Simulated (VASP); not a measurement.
Input of a VASP 6.6.1 run:

INCAR

```
SYSTEM = MnS
  ALGO = Normal
  EDIFF = 1E-6
  ENCUT = 520
  GGA = PS
  ISIF = 2
  ISMEAR = 0
  LASPH = .True.
  LCHARG = .False.
  LDAU = .True.
  LDAUJ = 0.9 0
  LDAUL = 2 -1
  LDAUPRINT = 1
  LDAUTYPE = 1
  LDAUU = 4 0
  LMAXMIX = 4
  LREAL = .False.
  LWAVE = .False.
  NBANDS = 27
  NELM = 150
  PREC = Accurate
  SIGMA = 0.05
```

KPOINTS

```
k-points
0
Gamma
  6 6 6
  0 0 0
```

The input POSCAR:

```
MnS
1.0
    0.0000000000      2.6122498900      2.6122498900
    5.2244997800      2.6122498900      2.6122498900
    5.2244997800      5.2244997800      0.0000000000
Mn S
2 2
Direct
    0.0000000000      0.0000000000      0.0000000000
    0.0000000000      0.0000000000      0.5000000000
    0.5000000000      0.5000000000      0.0000000000
    0.5000000000      0.5000000000      0.5000000000
```

Potentials or basis: VASP PAW PBE potentials, release 64 (Mn_pv, S).

The run is started by

```bash
$ cat potpaw_PBE.64/Mn_pv/POTCAR potpaw_PBE.64/S/POTCAR > POTCAR
$ mpirun -np 1 vasp_std > vasp.out
```

What does it give for the pressure?

-21.4 GPa.

What does it give for the band gap on the k mesh?

Zero (bands 19 and 20 overlap by 0.24 eV).

Eigenvalues of the final occupation matrices:
| site | spin | trace | eigenvalues |
| --- | --- | --- | --- |
| site 1 d | 1 | 2.55 | 0.14 0.14 0.75 0.75 0.76 |
| site 1 d | 2 | 2.55 | 0.14 0.14 0.75 0.75 0.76 |
| site 2 d | 1 | 2.55 | 0.14 0.14 0.75 0.75 0.76 |
| site 2 d | 2 | 2.55 | 0.14 0.14 0.75 0.75 0.76 |

Caveat: the cell stands under tension; the PAW data sets were made with another functional, which shifts forces and pressure a little; the run has no spin polarisation; U without spin polarisation on a metal has little footing. Spin polarisation is off, so any magnetic state and its effect on volume and gap are missing.

The PBEsol+U single point behind this (4 atoms in its input) needed 1.7 min of wall time on one MPI rank of Intel Xeon Platinum 8488C (Sapphire Rapids). The host was shared, so the time is rough.
